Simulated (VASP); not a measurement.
**Te2W: single point with PBE+D3(BJ)**

Te2W, a slab with vacuum:

```
W Te
1.0
     3.51010    0.00000    0.00000
    -1.75505    3.03983    0.00000
     0.00000    0.00000   32.00000
W Te
1 2
Cartesian
  0.0000 0.0000 16.0000
  0.0000 2.0266 17.8239
  0.0000 2.0266 14.1761
```

```yaml
Program: VASP 6.6.1
Task: single point
Functional: PBE
Dispersion: D3(BJ)
Potentials_or_basis: VASP PAW PBE potentials, release 64 (W_sv, Te)
Cutoff: 400 eV
k_mesh: 9 × 9 × 1
Occupations: gaussian, width 0.02 eV
Spin: no spin polarisation
```

The largest force is 0.017 eV/Å. The band gap on the k mesh is 1.19 eV and the dispersion energy per atom is -0.389 eV. The ionisation potential of the upper face is 4.65 eV.

Forces in eV/Å, atoms in the order of the input:
```
W    0.000  0.000  0.000
Te   0.000  0.000  0.017
Te   0.000  0.000 -0.017
```

Levels at points of the mesh, in eV from the valence-band top:
```tsv
k point	band 11	band 12	band 13	band 14	band 15	band 16
(0.00, 0.00, 0.00)	-0.84	-0.84	-0.63	3.19	3.19	3.46
```

Run time: 85 s on 1 thread of Intel Xeon 8481C (shared host), peak memory 0.35 GiB.

Caveat: spin-orbit coupling is left out, which moves the levels of the heavy elements.
